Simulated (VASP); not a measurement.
Set up this calculation in VASP 6.6.1, as the native input.

```yaml
Task: single point
Functional: PBE
Potentials_or_basis: VASP PAW PBE potentials, release 64 (Nd_3, Si, I), 4f in core
Cutoff: 500 eV
k_mesh: 4 × 4 × 2
Occupations: gaussian, width 0.1 eV
Spin: no spin polarisation
Dipole_correction: no
Mended: yes
Further_INCAR_settings: ALGO = Normal; EDIFF = 1e-06; NBANDS = 33
```

The structure of Nd3Si2I lies in POSCAR:

```
Nd3Si2I
1.0
    4.3784886258      0.0000000000      0.0000000000
    0.0000000000      4.3784886258      0.0000000000
    0.0000000000      0.0000000000      8.6156814301
Nd Si I
3 2 1
Direct
    0.5000000000      0.5000000000      0.0000000000
    0.0000000000      0.5000000000      0.3525976602
    0.5000000000      0.0000000000      0.6474023398
    0.0000000000      0.5000000000      0.7009507376
    0.5000000000      0.0000000000      0.2990492624
    0.0000000000      0.0000000000      0.0000000000
```

The cell was built from a structure type or drawn by symmetry, and may not be a known phase.

These files were run (other wordings do the same):

INCAR

```
ALGO = Normal
EDIFF = 1E-6
ENCUT = 500
GGA = PE
GGA_COMPAT = False
ISIF = 2
ISMEAR = 0
LASPH = True
LCHARG = False
LMAXMIX = 6
LREAL = False
LWAVE = False
NBANDS = 33
NELM = 200
PREC = Accurate
SIGMA = 0.1
```

KPOINTS

```
k-points
0
Gamma
  4 4 2
```

Potentials or basis: VASP PAW PBE potentials, release 64 (Nd_3, Si, I), 4f in core.

Run with:

```console
$ cat potpaw_PBE.64/Nd_3/POTCAR potpaw_PBE.64/Si/POTCAR potpaw_PBE.64/I/POTCAR > POTCAR
$ mpirun -np 1 vasp_std > vasp.out
```

Results of the run:

```
Pressure               : 0.2 GPa
Largest force          : 0.119 eV/Å
Band gap on the k mesh : zero (bands 24 and 25 overlap by 0.59 eV)
```

Caveat: the k points lie up to 0.36 Å⁻¹ apart, too coarse for converged energies and pressures of a metal; spin-orbit coupling is left out, which moves the levels of the heavy elements; the 4f electrons are frozen in the core, so they carry no moment and show no levels; the run has no spin polarisation.

Wall time 24 s on 1 thread of Intel(R) Xeon(R) 6975P-C (Granite Rapids), with other jobs on the host, peak memory 0.27 GiB.
